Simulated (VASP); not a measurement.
# TiNi (Pm-3m) in VASP: single point with r2SCAN

Aim: the single point of TiNi with r2SCAN.

Everything below comes from runs of VASP 6.6.1. Logs are shortened: lines on timing, memory, paths and dates and some standing lists are left out, and cuts for length are marked.

## 1. The cell of the first run

Symmetry: Pm-3m, No. 221, cubic system. Conventional cell: a = 2.919 Å, b = 2.919 Å, c = 2.919 Å, α = 90.00°, β = 90.00°, γ = 90.00°. Ni (site symmetry m-3m) has 8 Ti at 2.53 Å and 6 Ni at 2.92 Å within 3.3 Å. Ti (site symmetry m-3m) has 8 Ni at 2.53 Å and 6 Ti at 2.92 Å within 3.3 Å.

## 2. Single point, r2SCAN

File POSCAR:

```
TiNi
1.0
    2.9194130000      0.0000000000      0.0000000000
    0.0000000000      2.9194130000      0.0000000000
    0.0000000000      0.0000000000      2.9194130000
Ni Ti
1 1
Direct
    0.0000000000      0.0000000000      0.0000000000
    0.5000000000      0.5000000000      0.5000000000
```

File INCAR.step1:

```
SYSTEM = TiNi
PREC     = Accurate       ! precision mode
ENCUT    = 660            ! plane-wave cutoff, eV
ISMEAR   = -1             ! smearing method
SIGMA    = 0.1            ! smearing width, eV
LREAL    = .False.        ! projectors in reciprocal space
LASPH    = .True.         ! aspherical terms in the spheres
NELM     = 120            ! most SCF steps
NBANDS   = 18             ! bands
GGA      = PE             ! functional
ALGO     = Normal         ! electronic algorithm
EDIFF    = 1E-5           ! SCF threshold, eV
LWAVE    = .True.         ! write WAVECAR
LCHARG   = .False.        ! write CHGCAR
GGA_COMPAT= .False.
```

File INCAR.step2:

```
SYSTEM = TiNi
PREC     = Accurate       ! precision mode
ENCUT    = 660            ! plane-wave cutoff, eV
EDIFF    = 1E-6           ! SCF threshold, eV
ISMEAR   = -1             ! smearing method
SIGMA    = 0.1            ! smearing width, eV
LREAL    = .False.        ! projectors in reciprocal space
LASPH    = .True.         ! aspherical terms in the spheres
NELM     = 120            ! most SCF steps
ALGO     = Normal         ! electronic algorithm
ISIF     = 2              ! what is computed and relaxed
LWAVE    = .False.        ! write WAVECAR
LCHARG   = .True.         ! write CHGCAR
METAGGA  = R2SCAN         ! meta-GGA
LMIXTAU  = .True.       
LELF     = .True.         ! ELF
LVHAR    = .True.       
NBANDS   = 18             ! bands
ISTART   = 1            
GGA_COMPAT= .False.
```

File KPOINTS:

```
Automatic mesh
0
Gamma
  11 11 11
  0 0 0
```

Potentials or basis: VASP PAW PBE potentials, release 64 (Ni, Ti_sv).

On the command line:

```sh
$ cat potpaw_PBE.64/Ni/POTCAR potpaw_PBE.64/Ti_sv/POTCAR > POTCAR
$ cp INCAR.step1 INCAR
$ mpirun -np 1 vasp_std > vasp.out
$ cp INCAR.step2 INCAR
$ mpirun -np 1 vasp_std > vasp.out
```

OUTCAR:

```text
SYSTEM = TiNi
   PREC = Accurate
   ENCUT = 660
   EDIFF = 1E-6
   ISMEAR = -1
   LREAL = .False.
   LASPH = .True.
   NELM = 120
   ISIF = 2
   METAGGA = R2SCAN
   ISTART = 1

 ion  position               nearest neighbor table
   1  0.000  0.000  0.000-   2 2.53   2 2.53   2 2.53   2 2.53   2 2.53   2 2.53   2 2.53   2 2.53

   2  0.500  0.500  0.500-   1 2.53   1 2.53   1 2.53   1 2.53   1 2.53   1 2.53   1 2.53   1 2.53

  LATTYP: Found a simple cubic cell.
 ALAT       =     2.9194130000

  Lattice vectors:

 A1 = (   2.9194130000,   0.0000000000,   0.0000000000)
 A2 = (   0.0000000000,   2.9194130000,   0.0000000000)
 A3 = (   0.0000000000,   0.0000000000,   2.9194130000)

Analysis of symmetry for initial positions (statically):
=====================================================================
 Subroutine PRICEL returns:
 Original cell was already a primitive cell.

 Routine SETGRP: Setting up the symmetry group for a
 simple cubic supercell.

 Subroutine GETGRP returns: Found 48 space group operations
 (whereof 48 operations were pure point group operations)
 out of a pool of 48 trial point group operations.

The static configuration has the point symmetry O_h .

Analysis of symmetry for dynamics (positions and initial velocities):
=====================================================================
 Subroutine PRICEL returns:
 Original cell was already a primitive cell.

 Routine SETGRP: Setting up the symmetry group for a
 simple cubic supercell.

 Subroutine GETGRP returns: Found 48 space group operations
 (whereof 48 operations were pure point group operations)
 out of a pool of 48 trial point group operations.

The dynamic configuration has the point symmetry O_h .

 Subroutine INISYM returns: Found 48 space group operations
 (whereof 48 operations are pure point group operations),
 and found     1 'primitive' translations

----------------------------------------------------------------------------------------

                                     Primitive cell

  volume of cell :      24.8821

  direct lattice vectors                    reciprocal lattice vectors
[... 79 lines left out ...]
   ISTART =      1    job   : 0-new  1-cont  2-samecut
   ICHARG =      0    charge: 1-file 2-atom 10-const
   ISPIN  =      1    spin polarized calculation?
   LNONCOLLINEAR =      F non collinear calculations
   LSORBIT =      F    spin-orbit coupling
   LASPH  =      T    aspherical Exc in radial PAW
   ENCUT  =  660.0 eV  48.51 Ry    6.96 a.u.   6.12  6.12  6.12*2*pi/ulx,y,z
   NELM   =    120;   NELMIN=  2; NELMDL=  0     # of ELM steps
   EDIFF  = 0.1E-05   stopping-criterion for ELM
   LREAL  =      F    real-space projection
   EDIFFG = 0.1E-04   stopping-criterion for IOM
   NSW    =      0    number of steps for IOM
   IBRION =     -1    ionic relax: 0-MD 1-quasi-New 2-CG
   NFREE  =      0    steps in history (QN), initial steepest desc. (CG)
   ISIF   =      2    stress and relaxation
   ISYM   =      2    0-nonsym 1-usesym 2-fastsym
   POTIM  = 0.5000    time-step for ionic-motion
   TEBEG  =    0.0;   TEEND  =   0.0 temperature during run
   PSTRESS=    0.0 pullay stress
   NELECT =      22.0000    total number of electrons
   NUPDOWN=      -1.0000    fix difference up-down
   EMIN   =  10.00;   EMAX   =-10.00  energy-range for DOS
   EFERMI =   0.00;   METHOD = LEGACY
   ISMEAR =    -1;   SIGMA  =   0.10  broadening in eV -4-tet -1-fermi 0-gaus
   EFERMI_NEDOS =   21; number of points for ismear=-14 and -15
   IALGO  =     38    algorithm
   IMIX   =      4    mixing-type and parameters
     AMIX     =   0.40;   BMIX     =  1.00
     AMIX_MAG =   1.60;   BMIX_MAG =  1.00
  volume/ion in A,a.u.               =      12.44        83.96
  Fermi-wavevector in a.u.,A,eV,Ry     =   1.571280  2.969288 33.591698  2.468920
  Thomas-Fermi vector in A             =   2.672887
   LORBIT       =      0    0 simple, 1 ext, 2 COOP (PROOUT), +10 PAW based schemes
   METAGGA = R2SCAN    functional components
   LHFCALC =     F    Hartree Fock is set to
   AEXX    =    0.0000 exact exchange contribution
   IVDW    =     0    specifies the selected vdW correction
   LEPSILON=     F    determine dielectric tensor
   LRPA    =     F    only Hartree local field effects (RPA)
 non-spin polarized calculation
  energy-cutoff  :      660.00
  volume of cell :       24.88
 maximum number of plane-waves:       977
   NGX = 13   NGY = 13   NGZ = 13

 number of electron      22.0000008 magnetization

 Free energy of the ion-electron system (eV)
  ---------------------------------------------------
  ext. energy  EPLUGINS =         0.00000000
  ---------------------------------------------------
  free energy    TOTEN  =       -25.53050646 eV

  energy without entropy =      -25.44696638  energy(sigma->0) =      -25.48873642

 E-fermi :  10.5333     XC(G=0): -13.9744

 val. band max:       10.5007063662   @ k =   0.3636   0.3636   0.0000
 cond. band min:      10.5402003492   @ k =   0.3636   0.0000   0.0000
 fundamental gap:      0.0394939830
 Fermi energy:        10.5332584080

 k-point     1 :       0.0000    0.0000    0.0000
  band No.  band energies     occupation
      1     -48.9254      2.00000
      2     -23.9548      2.00000
      3     -23.9548      2.00000
      4     -23.9548      2.00000
      5       1.9416      2.00000
      6       6.0486      2.00000
[... 481 lines left out ...]
      5       3.7455      2.00000
      6       6.7000      2.00000
[... 10 lines left out ...]
     17      22.0297      0.00000
     18      22.2768      0.00000

 [... further k-points ...]

------------------------ aborting loop because EDIFF is reached ----------------------------------------

  FORCE on cell =-STRESS in cart. coord.  units (eV):
  Direction    XX          YY          ZZ          XY          YZ          ZX
  --------------------------------------------------------------------------------------
  -------------------------------------------------------------------------------------
  Total        2.3055628      2.3055628      2.3055628      0.0000000     -0.0000000      0.0000000
  in kB      148.4570864    148.4570864    148.4570864      0.0000000     -0.0000000      0.0000000
  external PRESSURE =     148.4570864 kB  Pullay stress =       0.0000000 kB

 VOLUME and BASIS-vectors are now :
 -----------------------------------------------------------------------------
  energy-cutoff  :      660.00
  volume of cell :       24.88
      direct lattice vectors                 reciprocal lattice vectors
     2.919413000  0.000000000  0.000000000     0.342534612  0.000000000  0.000000000
     0.000000000  2.919413000  0.000000000     0.000000000  0.342534612  0.000000000
     0.000000000  0.000000000  2.919413000     0.000000000  0.000000000  0.342534612

 POSITION                                       TOTAL-FORCE (eV/Angst)
 -----------------------------------------------------------------------------------
      0.00000      0.00000      0.00000         0.000000      0.000000      0.000000
      1.45971      1.45971      1.45971         0.000000      0.000000      0.000000
 -----------------------------------------------------------------------------------
    total drift:                                0.000000      0.000000     -0.000000

  FREE ENERGIE OF THE ION-ELECTRON SYSTEM (eV)
  ---------------------------------------------------
  free  energy   TOTEN  =       -25.5305064568 eV

  energy  without entropy=      -25.4469663786  energy(sigma->0) =      -25.48873642
```

Wall time 89 s (1 thread of Intel Xeon 8481C, shared host); peak memory 0.17 GiB.

Results:

```
Free energy            : -25.5305 eV
Pressure               : 14.8 GPa
Band gap on the k mesh : zero (bands 11 and 12 overlap by 1.89 eV)
```

Caveat: the cell stands under pressure; the PAW data sets were made with another functional, which shifts forces and pressure a little. Spin polarisation is off, so any magnetic state and its effect on volume and gap are missing.

The gap in the log of VASP goes by the Fermi energy; the results here count the filled bands.